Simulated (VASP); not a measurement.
Set up this calculation in VASP 6.6.1, as the native input.

```yaml
Task: single point
Functional: revPBE
Potentials_or_basis: VASP PAW PBE potentials, release 64 (Mn_pv)
Cutoff: 520 eV
k_mesh: 15 × 15 × 15
Occupations: fermi-dirac, width 0.1 eV
Spin: no spin polarisation
Dipole_correction: no
Further_INCAR_settings: ALGO = Normal; EDIFF = 1e-07; NBANDS = 12
```

The structure of Mn lies in POSCAR:

```
Mn
1.0
    2.3276010659      0.0000000000      0.0000000000
    0.0000000000      2.3276010659      0.0000000000
    0.0000000000      0.0000000000      2.3276010659
Mn
1
Direct
    0.0000000000      0.0000000000      0.0000000000
```

This cell differs from its parent crystal: volume scaled by 1.04.

The input as run:

INCAR

```
SYSTEM = Mn
PREC = Accurate
ENCUT = 520
EDIFF = 1E-7
ISMEAR = -1
SIGMA = 0.1
LREAL = .FALSE.
LASPH = .TRUE.
NELM = 60
ALGO = Normal
ISIF = 2
LWAVE = .FALSE.
LCHARG = .FALSE.
GGA = RE
NBANDS = 12
```

KPOINTS

```
regular mesh
0
G
  15 15 15
  0 0 0
```

Potentials or basis: VASP PAW PBE potentials, release 64 (Mn_pv).

Command:

```bash
$ cat potpaw_PBE.64/Mn_pv/POTCAR > POTCAR
$ mpirun -np 1 vasp_std > vasp.out
```

Results of the run:

The pressure is -7.1 GPa.

Caveat: the PAW data sets were made with another functional, which shifts forces and pressure a little; the run has no spin polarisation.

Run time: 9.1 s on 1 thread of Intel(R) Xeon(R) Platinum 8488C (Sapphire Rapids) (shared host), peak memory 0.13 GiB.
